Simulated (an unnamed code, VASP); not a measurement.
# Two plane-wave programs on C

INCAR

```
SYSTEM = C
ALGO = Normal ; EDIFF = 1E-6
ENCUT = 600 ; GGA = PS
GGA_COMPAT = .False. ; ISIF = 2
ISMEAR = 0 ; ISPIN = 2
LASPH = .True. ; LCHARG = .False.
LORBIT = 11 ; LREAL = .False.
LWAVE = .False. ; MAGMOM = 1 1 1 1
NBANDS = 20 ; NELM = 200
PREC = Accurate ; SIGMA = 0.1
```

KPOINTS

```
k-points
0
Gamma
  12 12 4
  0 0 0
```

File POSCAR:

```
C
1.0
    1.2280479700     -2.1270618200      0.0000000000
    1.2280479700      2.1270618200      0.0000000000
    0.0000000000      0.0000000000      7.1732677600
C
4
Direct
    0.0833794600      0.9166205400      0.7531376000
    0.5833794600      0.4166205400      0.2468624000
    0.9166205400      0.0833794600      0.2468624000
    0.4166205400      0.5833794600      0.7531376000
```

Input for the unnamed code:

```yaml
crystal:
  lattice:
    - [1.22804797, -2.12706182, 0.0]
    - [1.22804797, 2.12706182, 0.0]
    - [0.0, 0.0, 7.17326776]
  atoms:
    - { symbol: C, position: [0.08337946, 0.91662054, 0.7531376], spin: 1.0 }
    - { symbol: C, position: [0.58337946, 0.41662054, 0.2468624], spin: 1.0 }
    - { symbol: C, position: [0.91662054, 0.08337946, 0.2468624], spin: 1.0 }
    - { symbol: C, position: [0.41662054, 0.58337946, 0.7531376], spin: 1.0 }
basis:
  ecutwfc: 420
kpoints:
  mp_grid: { grid: [12, 12, 4] }
hamiltonian:
  xc: pbesol
scf:
  occupations: { method: gaussian, width: 0.1 }
  lower_state_search: "off"
output:
  forces: true
  stress: true
  eigenvalues: true
  populations: true
magnetization:
  spin_polarized: true
```

Alike in both runs: task single point; functional PBEsol; k mesh 12 × 12 × 4; occupations gaussian, width 0.1 eV; collinear spin.

```csv
,VASP,unnamed code
version,VASP 6.6.1,unnamed code
potentials or method,"VASP PAW PBE potentials, release 64 (C)","scalar-relativistic, plane waves, PAW"
plane-wave cutoff (eV),600,420
valence electrons in the cell,16,16
```

The unnamed code gave:

* gap on the k mesh at the Fermi level (eV): 0.02
* least direct gap on the mesh (eV): 0.02
* pressure (GPa): 1.0
* traceless stress, the component that is largest in VASP (GPa): -0.81
* rms of the force components (eV/Å): 0.014
* net moment per atom (μB): 0.00

**Question.** Estimate VASP's values.

**Answer.** gap on the k mesh at the Fermi level (eV): 0.02; least direct gap on the mesh (eV): 0.02; pressure (GPa): 1.2; traceless stress, the component that is largest in VASP (GPa): -1.34; rms of the force components (eV/Å): 0.014; net moment per atom (μB): 0.00.

VASP's potentials were made for PBE, not for PBEsol. Atom by atom the forces differ by 0.000 eV/Å (rms over components). The unnamed code's warnings: seeded moment not kept.

Cost of the runs:

- unnamed code: 16 s of wall time on 2 threads of an AMD EPYC (Zen 3), started by `dft run input.yaml --threads 2 --pin off --max-ram 5120MiB --backend cpu --events-out ev --progress --plain --runs-dir out`.

Each run was timed once on a shared host, so it is rough. A run may also have computed things that aren't shown. The unnamed code was a development build.
